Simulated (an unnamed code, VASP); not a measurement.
**LiH in VASP and in the unnamed code**

```
CELL_PARAMETERS angstrom
0.00000 2.14512 2.14512
2.14512 0.00000 2.14512
2.14512 2.14512 0.00000
ATOMIC_POSITIONS crystal
Li 0.00000 0.00000 0.00000
H 0.25000 0.25000 0.25000
```

Alike in both runs: task single point; functional PBEsol; k mesh 8 × 8 × 8; occupations fermi-dirac, width 0.001 eV; no spin polarisation.

|  | VASP | unnamed code |
| --- | --- | --- |
| version | VASP 6.6.1 | unnamed code |
| potentials or method | VASP PAW PBE potentials, release 64 (Li_sv, H) | plane waves |
| plane-wave cutoff (eV) | 750 | 420 |
| valence electrons in the cell | 4 | 4 |

```tsv
	VASP	unnamed code	unnamed code less VASP
gap on the k mesh at the Fermi level (eV)	3.97	3.98	+0.003
pressure (GPa)	-0.7	-0.6	+0.06
```

VASP's potentials were made for PBE, not for PBEsol. The functional is the same, so the differences come from potentials, cutoffs and numerics.

Time and hardware:

|  | VASP | unnamed code |
| --- | --- | --- |
| wall time | not given | 0.5 s |
| run on | 1 core | 4 threads |
| processor | Intel Xeon Platinum 8259CL (Skylake/Cascade Lake) | Arm Neoverse N1 |
| launch command | `mpirun -np 1 vasp_std > vasp.out` | `dft run input.yaml --threads 4 --pin off --max-ram 3686MiB --backend cpu --events-out ev --progress --plain --runs-dir out` |

Each run was timed once on a host shared with other jobs, which can slow it. A time includes anything else that the run computed. The unnamed code was a development build.
